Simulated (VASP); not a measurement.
Input of a VASP 6.6.1 run:

File POSCAR:

```
PbS
1.0
    0.0000000000      2.9052075019      2.9052075019
    2.9052075019      0.0000000000      2.9052075019
    2.9052075019      2.9052075019      0.0000000000
Pb S
1 1
Direct
    0.0000000000      0.0000000000      0.0000000000
    0.5000000000      0.5000000000      0.5000000000
```

Contents of INCAR.step1:

```
SYSTEM = PbS
PREC = Accurate
ENCUT = 520
EDIFF = 1E-5
ISMEAR = -1
SIGMA = 0.05
LREAL = .FALSE.
LASPH = .TRUE.
NELM = 100
ALGO = Normal
ISIF = 2
LWAVE = .TRUE.
GGA = PE
NBANDS = 17
```

File INCAR.step2:

```
SYSTEM = PbS
PREC = Accurate
ENCUT = 520
EDIFF = 1E-6
ISMEAR = -1
SIGMA = 0.05
LREAL = .FALSE.
LASPH = .TRUE.
NELM = 100
ALGO = Normal
ISIF = 2
LWAVE = .FALSE.
LCHARG = .TRUE.
GGA = PE
LHFCALC = .TRUE.
HFSCREEN = 0.2079
PRECFOCK = Normal
LELF = .TRUE.
LVHAR = .TRUE.
ISTART = 1
NBANDS = 17
```

Contents of KPOINTS:

```
Automatic mesh
0
G
  4 4 4
  0 0 0
```

Potentials or basis: VASP PAW PBE potentials, release 64 (Pb_d, S).

Launch:

```sh
$ cat potpaw_PBE.64/Pb_d/POTCAR potpaw_PBE.64/S/POTCAR > POTCAR
$ cp INCAR.step1 INCAR
$ mpirun -np 1 vasp_std > vasp.out
$ cp INCAR.step2 INCAR
$ mpirun -np 1 vasp_std > vasp.out
```

Estimate the pressure.

5.5 GPa.

Predict the band gap on the k mesh.

0.51 eV.

Caveat: the k points lie up to 0.47 Å⁻¹ apart; the PAW data sets were made with another functional, which shifts forces and pressure a little; spin-orbit coupling is left out, which moves the levels of the heavy elements. A k mesh can miss the band edges.

Run time: the HSE06 single point behind this (2 atoms in its input) needed 3.7 min (wall time) on one MPI rank of AMD EPYC 9R45 (Zen 5). The host was shared, so the time is rough.
